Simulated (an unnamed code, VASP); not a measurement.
## Si: VASP beside the unnamed code

```
CELL_PARAMETERS angstrom
0.00000 5.43000 5.43000
5.43000 0.00000 5.43000
5.43000 5.43000 0.00000
ATOMIC_POSITIONS crystal
Si 0.99986 0.00036 0.99986
Si 0.12410 0.12519 0.12440
Si 0.00261 0.00415 0.49669
Si 0.12427 0.12530 0.62624
Si 0.00267 0.49744 0.00328
Si 0.12435 0.62674 0.12462
Si 0.00300 0.49745 0.49679
Si 0.13022 0.62394 0.62315
Si 0.49637 0.00409 0.00316
Si 0.62624 0.12523 0.12446
Si 0.49661 0.00420 0.49675
Si 0.62240 0.13251 0.62282
Si 0.49664 0.49746 0.00337
Si 0.62245 0.62363 0.13157
Si 0.49931 0.50146 0.50058
Si 0.62301 0.62413 0.62334
Si 0.74932 0.75145 0.75064
```

Alike in both runs: functional LDA; k mesh 2 × 2 × 2; occupations fermi-dirac, width 0.05 eV; no spin polarisation.

The unnamed code relaxed the structure, and its values are those at the end. VASP's run is a single point on that final structure, the one shown.

|  | VASP | unnamed code |
| --- | --- | --- |
| version | VASP 6.6.1 | unnamed code |
| potentials or method | VASP PAW LDA potentials, release 64 (Si) | scalar-relativistic, plane waves, PAW |
| plane-wave cutoff (eV) | 520 | 420 |
| valence electrons in the cell | 68 | 68 |

|  | VASP | unnamed code | unnamed code less VASP |
| --- | --- | --- | --- |
| rms of the force components (eV/Å) | 0.009 | 0.010 | +0.0004 |

The unnamed code warns that its potentials were made for another functional, while VASP's fit it. LDA's correlation is that of Perdew and Zunger in VASP and of Perdew and Wang (1992) in the unnamed code.

The k mesh is coarse, so the values compare programs but aren't converged.

Run times:

|  | VASP | unnamed code |
| --- | --- | --- |
| wall time | not given | 15 s |
| run on | 1 core | 1 thread |
| processor | Intel Xeon 6975P-C (Granite Rapids) | Arm Neoverse V2 |
| launch command | `mpirun -np 1 vasp_std > vasp.out` | `dft run input.yaml --threads 1 --pin off --max-ram 3072MiB --backend cpu --events-out ev --progress --plain --runs-dir out` |

Each run was timed once on a host shared with other jobs, which can slow it. The unnamed code's time covers its whole relaxation, of 4 steps. The unnamed code was a development build. These times show the scale of the cost.
